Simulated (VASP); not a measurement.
# PrHRh3 (P6_3/mcm) in VASP: single point with PBE

Aim: the single point of PrHRh3 with PBE.

All numbers are computed with VASP 6.6.1; they aren't measurements. Logs are shortened: lines on timing, memory, paths and dates and some standing lists are left out, and cuts for length are marked.

### 1 The cell of the first run

Symmetry: P6_3/mcm, No. 193, hexagonal system. Conventional cell: a = 4.728 Å, b = 4.728 Å, c = 9.704 Å, α = 90.00°, β = 90.00°, γ = 120.00°. Within 3.2 Å of Pr (site symmetry -3m) lie 2 H at 2.43 Å and 6 Rh at 2.99 Å. H (site symmetry -62m) has 3 Rh at 1.75 Å within 2.3 Å. Within 2.3 Å of Rh (site symmetry m2m) lie 1 H at 1.75 Å.

### 2 Single point, PBE

INCAR reads:

```
PREC     = Accurate       # precision mode
ENCUT    = 520            # plane-wave cutoff, eV
EDIFF    = 1E-6           # SCF threshold, eV
ISMEAR   = 0              # smearing method
SIGMA    = 0.2            # smearing width, eV
LREAL    = F              # projectors in reciprocal space
LASPH    = T              # aspherical terms in the spheres
NELM     = 100            # most SCF steps
ALGO     = Normal         # electronic algorithm
ISIF     = 2              # what is computed and relaxed
LWAVE    = F              # write WAVECAR
LCHARG   = F              # write CHGCAR
GGA      = PE             # functional
NBANDS   = 70             # bands
```

KPOINTS reads:

```
Automatic mesh
0
Gamma
  4 4 2
```

POSCAR reads:

```
PrHRh3
1.0
    4.7284966677      0.0000000026      0.0000000000
   -2.3642483361      4.0949982347      0.0000000000
    0.0000000000      0.0000000000      9.7041954629
Pr H Rh
2 2 6
Direct
    0.0000000000      0.0000000000      0.0000000000
    0.0000000000      0.0000000000      0.5000000000
    0.0000000000      0.0000000000      0.2500000000
    0.0000000000      0.0000000000      0.7500000000
    0.6288751409      0.0000000000      0.2500000000
    0.0000000000      0.6288751409      0.2500000000
    0.3711248591      0.3711248591      0.2500000000
    0.3711248591      0.0000000000      0.7500000000
    0.0000000000      0.3711248591      0.7500000000
    0.6288751409      0.6288751409      0.7500000000
```

Potentials or basis: VASP PAW PBE potentials, release 64 (Pr, H, Rh_pv).

Launch:

```console
> cat potpaw_PBE.64/Pr/POTCAR potpaw_PBE.64/H/POTCAR potpaw_PBE.64/Rh_pv/POTCAR > POTCAR
> mpirun -np 1 vasp_std > vasp.out
```

OUTCAR:

```text
PREC = Accurate
   ENCUT = 520
   EDIFF = 1E-6
   ISMEAR = 0
   LREAL = F
   LASPH = T
   NELM = 100
   ISIF = 2
   GGA = PE

 ion  position               nearest neighbor table
   1  0.000  0.000  0.000-   5 2.99   8 2.99   6 2.99   9 2.99   7 2.99  10 2.99
   2  0.000  0.000  0.500-   5 2.99   8 2.99   6 2.99   9 2.99   7 2.99  10 2.99
   3  0.000  0.000  0.250-   5 1.75   6 1.75   7 1.75
   4  0.000  0.000  0.750-   8 1.75   9 1.75  10 1.75
   5  0.629  0.000  0.250-   3 1.75   7 2.59   6 2.59   7 2.59   6 2.59   1 2.99   2 2.99   6 3.04
                             7 3.04
   6  0.000  0.629  0.250-   3 1.75   7 2.59   7 2.59   5 2.59   5 2.59   1 2.99   2 2.99   5 3.04
                             7 3.04
   7  0.371  0.371  0.250-   3 1.75   6 2.59   6 2.59   5 2.59   5 2.59   2 2.99   1 2.99   5 3.04
                             6 3.04
   8  0.371  0.000  0.750-   4 1.75  10 2.59   9 2.59  10 2.59   9 2.59   2 2.99   1 2.99   9 3.04
                            10 3.04
   9  0.000  0.371  0.750-   4 1.75  10 2.59  10 2.59   8 2.59   8 2.59   2 2.99   1 2.99   8 3.04
                            10 3.04
  10  0.629  0.629  0.750-   4 1.75   9 2.59   9 2.59   8 2.59   8 2.59   2 2.99   1 2.99   8 3.04
                             9 3.04

  LATTYP: Found a hexagonal cell.
 ALAT       =     4.7284966677
 C/A-ratio  =     2.0522792221

  Lattice vectors:

 A1 = (   4.7284966677,   0.0000000026,   0.0000000000)
 A2 = (  -2.3642483361,   4.0949982347,   0.0000000000)
 A3 = (   0.0000000000,   0.0000000000,   9.7041954629)

Analysis of symmetry for initial positions (statically):
=====================================================================
 Subroutine PRICEL returns:
 Original cell was already a primitive cell.

 Routine SETGRP: Setting up the symmetry group for a
 hexagonal supercell.

 Subroutine GETGRP returns: Found 24 space group operations
 (whereof 12 operations were pure point group operations)
 out of a pool of 24 trial point group operations.

The static configuration has the point symmetry D_3d.
 The point group associated with its full space group is D_6h.

Analysis of symmetry for dynamics (positions and initial velocities):
=====================================================================
 Subroutine PRICEL returns:
 Original cell was already a primitive cell.

 Routine SETGRP: Setting up the symmetry group for a
 hexagonal supercell.

 Subroutine GETGRP returns: Found 24 space group operations
 (whereof 12 operations were pure point group operations)
 out of a pool of 24 trial point group operations.

The dynamic configuration has the point symmetry D_3d.
 The point group associated with its full space group is D_6h.

 Subroutine INISYM returns: Found 24 space group operations
 (whereof 12 operations are pure point group operations),
 and found     1 'primitive' translations

----------------------------------------------------------------------------------------

                                     Primitive cell

  volume of cell :     187.9041

  direct lattice vectors                    reciprocal lattice vectors
     4.728496668  0.000000003  0.000000000     0.211483706  0.122100175  0.000000000
    -2.364248336  4.094998235  0.000000000    -0.000000000  0.244200349  0.000000000
     0.000000000  0.000000000  9.704195463     0.000000000  0.000000000  0.103048213

  length of vectors
     4.728496668  4.728496668  9.704195463     0.244200349  0.244200349  0.103048213

  position of ions in fractional coordinates (direct lattice)
     0.000000000  0.000000000  0.000000000
     0.000000000  0.000000000  0.500000000
     0.000000000  0.000000000  0.250000000
     0.000000000  0.000000000  0.750000000
     0.628875141  0.000000000  0.250000000
     0.000000000  0.628875141  0.250000000
     0.371124859  0.371124859  0.250000000
     0.371124859  0.000000000  0.750000000
     0.000000000  0.371124859  0.750000000
     0.628875141  0.628875141  0.750000000

  ion indices of the primitive-cell ions
   primitive index   ion index
                 1           1
                 2           2
                 3           3
                 4           4
                 5           5
                 6           6
                 7           7
                 8           8
                 9           9
                10          10

----------------------------------------------------------------------------------------

 KPOINTS: Automatic mesh

Automatic generation of k-mesh.
 Grid dimensions read from file:
 generate k-points for:    4    4    2

 Generating k-lattice:

  Cartesian coordinates                     Fractional coordinates (reciprocal lattice)
     0.052870927  0.030525044  0.000000000     0.250000000  0.000000000  0.000000000
    -0.000000000  0.061050087  0.000000000     0.000000000  0.250000000  0.000000000
     0.000000000  0.000000000  0.051524106     0.000000000  0.000000000  0.500000000

  Length of vectors
     0.061050087  0.061050087  0.051524106

  Shift w.r.t. Gamma in fractional coordinates (k-lattice)
     0.000000000  0.000000000  0.000000000

 Subroutine IBZKPT returns following result:
 ===========================================

 Found      8 irreducible k-points:

 Following reciprocal coordinates:
            Coordinates               Weight
  0.000000  0.000000  0.000000      1.000000
  0.250000  0.000000  0.000000      6.000000
  0.500000  0.000000  0.000000      3.000000
  0.250000  0.250000  0.000000      6.000000
  0.000000  0.000000  0.500000      1.000000
  0.250000  0.000000  0.500000      6.000000
  0.500000  0.000000  0.500000      3.000000
  0.250000  0.250000  0.500000      6.000000
   k-points           NKPTS =      8   k-points in BZ     NKDIM =      8   number of bands    NBANDS=     70
   number of dos      NEDOS =    301   number of ions     NIONS =     10
   total plane-waves  NPLWV =  93312
   dimension x,y,z NGX =    36 NGY =   36 NGZ =   72
   dimension x,y,z NGXF=    72 NGYF=   72 NGZF=  144
   ions per type =               2   2   6
   NGX,Y,Z   is equivalent  to a cutoff of  12.66, 12.66, 12.33 a.u.
   NGXF,Y,Z  is equivalent  to a cutoff of  25.31, 25.31, 24.67 a.u.
 SYSTEM =  unknown system
   PREC   = accura    normal or accurate (medium, high low for compatibility)
   ISTART =      0    job   : 0-new  1-cont  2-samecut
   ICHARG =      2    charge: 1-file 2-atom 10-const
   ISPIN  =      1    spin polarized calculation?
   LNONCOLLINEAR =      F non collinear calculations
   LSORBIT =      F    spin-orbit coupling
   LASPH  =      T    aspherical Exc in radial PAW
   ENCUT  =  520.0 eV  38.22 Ry    6.18 a.u.   8.79  8.79 18.04*2*pi/ulx,y,z
   NELM   =    100;   NELMIN=  2; NELMDL= -5     # of ELM steps
   EDIFF  = 0.1E-05   stopping-criterion for ELM
   LREAL  =      F    real-space projection
   EDIFFG = 0.1E-04   stopping-criterion for IOM
   NSW    =      0    number of steps for IOM
   IBRION =     -1    ionic relax: 0-MD 1-quasi-New 2-CG
   NFREE  =      0    steps in history (QN), initial steepest desc. (CG)
   ISIF   =      2    stress and relaxation
   ISYM   =      2    0-nonsym 1-usesym 2-fastsym
   POTIM  = 0.5000    time-step for ionic-motion
   TEBEG  =    0.0;   TEEND  =   0.0 temperature during run
   PSTRESS=    0.0 pullay stress
   NELECT =     118.0000    total number of electrons
   NUPDOWN=      -1.0000    fix difference up-down
   EMIN   =  10.00;   EMAX   =-10.00  energy-range for DOS
   EFERMI =   0.00;   METHOD = LEGACY
   ISMEAR =     0;   SIGMA  =   0.20  broadening in eV -4-tet -1-fermi 0-gaus
   EFERMI_NEDOS =   21; number of points for ismear=-14 and -15
   IALGO  =     38    algorithm
   IMIX   =      4    mixing-type and parameters
     AMIX     =   0.40;   BMIX     =  1.00
     AMIX_MAG =   1.60;   BMIX_MAG =  1.00
  volume/ion in A,a.u.               =      18.79       126.80
  Fermi-wavevector in a.u.,A,eV,Ry     =   1.401920  2.649246 26.740633  1.965381
  Thomas-Fermi vector in A             =   2.524734
   LORBIT       =      0    0 simple, 1 ext, 2 COOP (PROOUT), +10 PAW based schemes
   GGA     = PE    functional components
   LHFCALC =     F    Hartree Fock is set to
   AEXX    =    0.0000 exact exchange contribution
   IVDW    =     0    specifies the selected vdW correction
   LEPSILON=     F    determine dielectric tensor
   LRPA    =     F    only Hartree local field effects (RPA)
 non-spin polarized calculation
 Gauss-broadening in eV      SIGMA  =   0.20
  energy-cutoff  :      520.00
  volume of cell :      187.90
 maximum number of plane-waves:      5080
 NGX is ok and might be reduce to    36
   NGX = 17   NGY = 17   NGZ = 37

 number of electron     118.0000011 magnetization

 Free energy of the ion-electron system (eV)
  ---------------------------------------------------
  ext. energy  EPLUGINS =         0.00000000
  ---------------------------------------------------
  free energy    TOTEN  =       -62.28041956 eV

  energy without entropy =      -61.76359274  energy(sigma->0) =      -62.02200615

 E-fermi :   6.5308     XC(G=0): -10.9070

 val. band max:        6.4301373270   @ k =   0.0000   0.0000   0.0000
 cond. band min:       6.5699924344   @ k =   0.2500   0.0000   0.0000
 fundamental gap:      0.1398551074
 Fermi energy:         6.5307733155

 k-point     1 :       0.0000    0.0000    0.0000
  band No.  band energies     occupation
      1     -39.8377      2.00000
      2     -39.8377      2.00000
      3     -39.7479      2.00000
      4     -39.7479      2.00000
      5     -39.7479      2.00000
      6     -39.7479      2.00000
[... 62 lines left out ...]
     69       6.8748      0.01499
     70       6.9758      0.00165
[... 509 lines left out ...]
     69       6.8586      0.02046
     70       6.8639      0.01849

------------------------ aborting loop because EDIFF is reached ----------------------------------------

  FORCE on cell =-STRESS in cart. coord.  units (eV):
  Direction    XX          YY          ZZ          XY          YZ          ZX
  --------------------------------------------------------------------------------------
  -------------------------------------------------------------------------------------
  Total       -1.2618524     -1.2618524    -11.1086449     -0.0000000     -0.0000000      0.0000000
  in kB      -10.7592697    -10.7592697    -94.7186118     -0.0000000     -0.0000000      0.0000000
  external PRESSURE =     -38.7457171 kB  Pullay stress =       0.0000000 kB

 VOLUME and BASIS-vectors are now :
 -----------------------------------------------------------------------------
  energy-cutoff  :      520.00
  volume of cell :      187.90
      direct lattice vectors                 reciprocal lattice vectors
     4.728496668  0.000000003  0.000000000     0.211483706  0.122100175  0.000000000
    -2.364248336  4.094998235  0.000000000    -0.000000000  0.244200349  0.000000000
     0.000000000  0.000000000  9.704195463     0.000000000  0.000000000  0.103048213

 POSITION                                       TOTAL-FORCE (eV/Angst)
 -----------------------------------------------------------------------------------
      0.00000      0.00000      0.00000        -0.000000      0.000000      0.000000
      0.00000      0.00000      4.85210        -0.000000      0.000000      0.000000
      0.00000      0.00000      2.42605        -0.000000      0.000000      0.000000
      0.00000      0.00000      7.27815        -0.000000      0.000000      0.000000
      2.97363      0.00000      2.42605         0.500895      0.000000      0.000000
     -1.48682      2.57524      2.42605        -0.250448      0.433788     -0.000000
      0.87743      1.51976      2.42605        -0.250448     -0.433788      0.000000
      1.75486      0.00000      7.27815        -0.500895     -0.000000     -0.000000
     -0.87743      1.51976      7.27815         0.250448     -0.433788     -0.000000
      1.48682      2.57524      7.27815         0.250448      0.433788     -0.000000
 -----------------------------------------------------------------------------------
    total drift:                               -0.000000     -0.000000      0.000000

  FREE ENERGIE OF THE ION-ELECTRON SYSTEM (eV)
  ---------------------------------------------------
  free  energy   TOTEN  =       -62.2804195648 eV

  energy  without entropy=      -61.7635927390  energy(sigma->0) =      -62.02200615
```

Run time: 5.8 min. Hardware: 1 thread of Intel Xeon 6975P-C (Granite Rapids), shared host; peak memory 0.34 GiB.

Results:

```yaml
Free_energy: -62.2804 eV
Pressure: -3.9 GPa
Largest_force: 0.501 eV/Å
Band_gap_on_the_k_mesh: zero (band 59 reaches 6.69 eV, above the bottom of band 60 at 6.62 eV)
```

Forces in eV/Å, atoms in the order of the input:
```
Pr   0.000  0.000  0.000
Pr   0.000  0.000  0.000
H    0.000  0.000  0.000
H    0.000  0.000  0.000
Rh   0.501  0.000  0.000
Rh  -0.250  0.434  0.000
Rh  -0.250 -0.434  0.000
Rh  -0.501  0.000  0.000
Rh   0.250 -0.434  0.000
Rh   0.250  0.434  0.000
```

Caveat: the k points lie up to 0.38 Å⁻¹ apart; spin-orbit coupling is left out, which moves the levels of the heavy elements; without U or exact exchange the f levels are misplaced, which can close gaps and shift moments and volumes. Spin polarisation is off, so any magnetic state and its effect on volume and gap are missing.
